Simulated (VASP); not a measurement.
Wanted: the native input for a VASP 6.6.1 run.

```
Task                   : single point
Functional             : PBE
Potentials or basis    : VASP PAW PBE potentials, release 64 (Pb_d, W_sv)
Cutoff                 : 500 eV
k mesh                 : 8 × 8 × 2
Occupations            : gaussian, width 0.2 eV
Spin                   : no spin polarisation
Dipole correction      : no
Further INCAR settings : ALGO = Normal; EDIFF = 1e-06; NBANDS = 28
```

The structure of PbW2 lies in POSCAR:

```
PbW2
1.0
    2.9049316775      0.0000000000      0.0000000000
   -1.4524658388      2.5157446290      0.0000000000
    0.0000000000      0.0000000000     15.8529752058
Pb W
1 2
Direct
    0.0000000000      0.0000000000      0.0000000000
    0.3333333333      0.6666666667      0.1607108748
    0.3333333333      0.6666666667      0.8392891252
```

The cell was generated, and may not be a known phase.

The input as run:

INCAR

```
ALGO = Normal
EDIFF = 1E-6
ENCUT = 500
GGA = PE
GGA_COMPAT = False
ISIF = 2
ISMEAR = 0
LASPH = True
LCHARG = True
LELF = True
LREAL = False
LVHAR = True
LWAVE = False
NBANDS = 28
NELM = 120
PREC = Accurate
SIGMA = 0.2
```

KPOINTS

```
k-points
0
Gamma
  8 8 2
```

Potentials or basis: VASP PAW PBE potentials, release 64 (Pb_d, W_sv).

Command:

```console
$ cat potpaw_PBE.64/Pb_d/POTCAR potpaw_PBE.64/W_sv/POTCAR > POTCAR
$ mpirun -np 1 vasp_std > vasp.out
```

Results of the run:

- Largest force: 0.058 eV/Å
- Band gap on the k mesh: zero (bands 21 and 22 overlap by 1.36 eV)

Caveat: there is no dipole correction, which matters where the two faces differ; spin-orbit coupling is left out, which moves the levels of the heavy elements.

It used 120 s of CPU time on 1 thread of Intel Xeon 8481C, with other jobs on the host.
